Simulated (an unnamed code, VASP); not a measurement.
## InGaP2 in VASP and in the unnamed code

```
In Ga P
1.0
     0.00000    2.79496   -2.79496
    -2.80102   -5.59156   -2.79660
    -5.63456    2.80690    2.80690
In Ga P
2 2 4
Cartesian
  -2.8511 -0.0022 -2.7972
  0.0555 0.0045 0.0045
  -5.5798 0.0084 0.0084
  -2.8662 2.7912 -0.0038
  -4.3851 -1.4163 -1.4163
  -1.4681 1.4784 -1.3166
  -6.8705 1.4368 -1.3581
  -4.1668 1.3298 1.3298
```

Alike in both runs: functional LDA; k mesh 6 × 6 × 4; occupations gaussian, width 0.1 eV; no spin polarisation.

The unnamed code relaxed the structure, and its values are those at the end. VASP's run is a single point on that final structure, the one shown.

```csv
,VASP,unnamed code
version,VASP 6.6.1,unnamed code
potentials or method,"VASP PAW LDA potentials, release 64 (In_d, Ga_d, P)","scalar-relativistic, plane waves, PAW"
plane-wave cutoff (eV),500,420
valence electrons in the cell,72,72
```

VASP gave:

- gap on the k mesh at the Fermi level (eV): 1.05
- least direct gap on the mesh (eV): 1.05
- pressure (GPa): 0.1
- rms of the force components (eV/Å): 0.022

Question: What did the unnamed code give for the same quantities?

Answer: gap on the k mesh at the Fermi level (eV): 1.02; least direct gap on the mesh (eV): 1.02; pressure (GPa): 0.0; rms of the force components (eV/Å): 0.021.

The unnamed code warns that its potentials were made for another functional, while VASP's fit it. LDA's correlation is that of Perdew and Zunger in VASP and of Perdew and Wang (1992) in the unnamed code.

Run times:

|  | VASP | unnamed code |
| --- | --- | --- |
| wall time | not given | 22 s |
| run on | 1 core | 4 threads |
| processor | virtual AMD Turin | Intel Xeon 6975P-C (Granite Rapids) |
| launch command | `mpirun -np 1 vasp_std > vasp.out` | `dft run input.yaml --threads 4 --pin off --max-ram 12288MiB --backend cpu --events-out ev --progress --plain --runs-dir out` |

Each time is that of a single run on a shared host, so it is rough. The unnamed code's time covers its whole relaxation, of 4 steps. The unnamed code was a development build. These times show the scale of the cost.
